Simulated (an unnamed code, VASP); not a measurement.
**Zr2S: VASP beside the unnamed code**

```
Zr S
1.0
     2.87588    0.00000    0.00000
    -1.43794    2.49058    0.00000
     0.00000    0.00000   21.38360
Zr S
4 2
Direct
  0.33333 0.66667 0.29682
  0.66667 0.33333 0.57144
  0.33333 0.66667 0.42856
  0.66667 0.33333 0.70318
  0.33333 0.66667 0.63732
  0.66667 0.33333 0.36268
```

Change from the starting cell: species swapped into the WS2 type (P-3m1, No. 164).

Alike in both runs: task single point; functional PBE; k mesh 6 × 6 × 1; occupations gaussian, width 0.1 eV; no spin polarisation.

|  | VASP | unnamed code |
| --- | --- | --- |
| version | VASP 6.6.1 | unnamed code |
| potentials or method | VASP PAW PBE potentials, release 64 (Zr_sv, S), cutoff 520 eV | scalar-relativistic, plane waves, PAW |
| valence electrons in the cell | 60 | 60 |

The unnamed code gave:

| Item | Value |
| --- | --- |
| gap on the k mesh at the Fermi level (eV) | none |
| rms of the force components (eV/Å) | 5.872 |

Problem. What did VASP give for the same quantities?

Solution. gap on the k mesh at the Fermi level (eV): none; rms of the force components (eV/Å): 5.883.

Atom by atom the forces differ by 0.011 eV/Å (rms over components). A gap of «none» marks a metal or a gap that the smearing closes.

The k mesh is coarse, so the values compare programs but aren't converged. Noted on VASP's run: the cell as given lies far from equilibrium.

Run times:

|  | VASP | unnamed code |
| --- | --- | --- |
| wall time | not given | 3.8 s |
| run on | 1 core | 1 thread |
| processor | Intel Xeon 8259CL | Arm Neoverse V2 |
| launch command | `mpirun -np 1 vasp_std > vasp.out` | `dft run input.yaml --threads 1 --pin off --max-ram 2560MiB --backend cpu --events-out ev --progress --plain --runs-dir out` |

Each run was timed once on a host shared with other jobs, which can slow it. A run may also have computed things that aren't shown. The unnamed code was a development build. These times show the scale of the cost.
